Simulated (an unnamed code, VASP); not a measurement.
**AlO2 in VASP and in the unnamed code**

```
Al O
1.0
     9.44000    0.00000    0.00000
     0.00000    2.84000    0.00000
     0.00000    0.00000    4.42000
Al O
4 8
Cartesian
  1.3477 0.7100 4.0431
  8.0923 2.1300 0.3769
  3.3723 2.1300 1.8331
  6.0677 0.7100 2.5869
  7.5902 0.7100 1.4990
  1.8498 2.1300 2.9210
  6.5698 2.1300 3.7090
  2.8702 0.7100 0.7110
  8.8722 0.7100 3.6870
  0.5678 2.1300 0.7330
  5.2878 2.1300 1.4770
  4.1522 0.7100 2.9430
```

Alike in both runs: task electric field gradients; functional PBE; k mesh 3 × 9 × 6; occupations fermi-dirac, width 0.05 eV; no spin polarisation.

```csv
,VASP,unnamed code
version,VASP 6.6.1,unnamed code
potentials or method,"VASP PAW PBE potentials, release 64 (Al, O)","plane-wave PAW, scalar-relativistic"
plane-wave cutoff (eV),520,420
valence electrons in the cell,60,60
```

```tsv
	VASP	unnamed code	unnamed code less VASP
pressure (GPa)	-2.5	-2.4	+0.13
traceless stress, the component that is largest in VASP (GPa)	-5.19	-5.14	+0.050
rms of the force components (eV/Å)	0.004	0.001	-0.0030
size of Vzz on the site where it differs most (V/Å²)	37.7	35.2	-2.45
```

Atom by atom the forces differ by 0.004 eV/Å (rms over components).

Time and hardware:

- unnamed code: 4.1 s of wall time on 1 thread of an AMD EPYC 9R45 (Zen 5), started by `dft run input.yaml --threads 1 --pin off --max-ram 3072MiB --backend cpu --events-out ev --progress --plain --runs-dir out`.

Each time is that of a single run on a host shared with other jobs, which can slow it. A run may also have computed things that aren't shown. The unnamed code was a development build. These times show the scale of the cost.
